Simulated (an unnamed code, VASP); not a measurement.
One calculation of Zn, two programs

INCAR

```
SYSTEM = Zn
ALGO     = Normal         ! electronic algorithm
EDIFF    = 1E-7           ! SCF threshold, eV
ENCUT    = 520            ! plane-wave cutoff, eV
GGA      = RP             ! functional
ISIF     = 2              ! what is computed and relaxed
ISMEAR   = -1             ! smearing method
LASPH    = .TRUE.         ! aspherical terms in the spheres
LCHARG   = .FALSE.        ! write CHGCAR
LREAL    = .FALSE.        ! projectors in reciprocal space
LWAVE    = .FALSE.        ! write WAVECAR
NBANDS   = 19             ! bands
NELM     = 80             ! most SCF steps
PREC     = Accurate       ! precision mode
SIGMA    = 0.1            ! smearing width, eV
```

The input KPOINTS:

```
k-points
0
G
  22 22 10
  0 0 0
```

The input POSCAR:

```
Zn
1.0
    2.7612762067      0.0000000000      0.0000000000
   -1.3806381034      2.3913353419      0.0000000000
    0.0000000000      0.0000000000      5.1894651627
Zn
2
Direct
    0.3333333333      0.6666666667      0.2500000000
    0.6666666667      0.3333333333      0.7500000000
```

Input for the unnamed code:

```yaml
crystal:
  lattice:
    - [2.7612762067, 0.0, 0.0]
    - [-1.3806381034, 2.3913353419, 0.0]
    - [0.0, 0.0, 5.1894651627]
  atoms:
    - { symbol: Zn, position: [0.3333333333, 0.6666666667, 0.25] }
    - { symbol: Zn, position: [0.6666666667, 0.3333333333, 0.75] }
hamiltonian:
  xc: rpbe
  pseudopotentials:
    kind: paw
    paw:
      Zn: "pseudopotentials/Zn.paw"
basis:
  ecutwfc: 420
  fft_grid_basis: typed
kpoints:
  mp_grid: { grid: [22, 22, 10], shift: [0, 0, 0] }
magnetization:
  spin_polarized: false
scf:
  occupations: { method: fermi_dirac, width: 0.1 }
output:
  stress: true
```

Alike in both runs: task single point; functional RPBE; k mesh 22 × 22 × 10; occupations fermi-dirac, width 0.1 eV; no spin polarisation.

```csv
,VASP,unnamed code
version,VASP 6.6.1,unnamed code
potentials or method,"VASP PAW PBE potentials, release 64 (Zn)","plane waves (420 eV) with PAW, scalar-relativistic"
plane-wave cutoff (eV),520,420
valence electrons in the cell,24,24
```

|  | VASP | unnamed code | unnamed code less VASP |
| --- | --- | --- | --- |
| pressure (GPa) | -3.7 | -3.8 | -0.17 |
| traceless stress, the component that is largest in VASP (GPa) | 1.27 | 1.37 | +0.100 |

VASP's potentials were made for PBE, not for RPBE. The functional is the same, so the differences come from potentials, cutoffs and numerics.
